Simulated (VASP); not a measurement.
A run of VASP 6.6.1 is set up as follows.

Contents of INCAR:

```
SYSTEM = Pd
  ALGO = Normal
  EDIFF = 1E-6
  ENCUT = 630
  GGA = PE
  GGA_COMPAT = .FALSE.
  ISIF = 2
  ISMEAR = -1
  LASPH = .TRUE.
  LCHARG = .TRUE.
  LELF = .TRUE.
  LREAL = .FALSE.
  LVHAR = .TRUE.
  LWAVE = .FALSE.
  NBANDS = 25
  NELM = 120
  PREC = Accurate
  SIGMA = 0.1
```

The input KPOINTS:

```
k-points
0
G
  26 26 14
  0 0 0
```

Contents of POSCAR:

```
Pd
1.0
    2.3441256240      0.0000000000      0.0000000000
   -1.1720628120      2.0300723401      0.0000000000
    0.0000000000      0.0000000000      3.8907271351
Pd
2
Direct
    0.3333333333      0.6666666667      0.2500000000
    0.6666666667      0.3333333333      0.7500000000
```

Potentials or basis: VASP PAW PBE potentials, release 64 (Pd_sv_GW).

Command:

```sh
$ cat potpaw_PBE.64/Pd_sv_GW/POTCAR > POTCAR
$ mpirun -np 1 vasp_std > vasp.out
```

Q: Estimate the band gap on the k mesh.

A: Zero (bands 18 and 19 overlap by 2.03 eV).

Q: What does it give for the pressure?

A: 325.1 GPa.

Stress tensor (GPa, compression positive):
```
325.29   0.00   0.00
  0.00 325.29   0.00
  0.00   0.00 324.86
```

Caveat: the cell stands under pressure.

Time and hardware: the PBE single point behind this (2 atoms in its input) took 4.8 min of wall time on one MPI rank of Intel Xeon Platinum 8488C (Sapphire Rapids). The host was shared with other jobs.
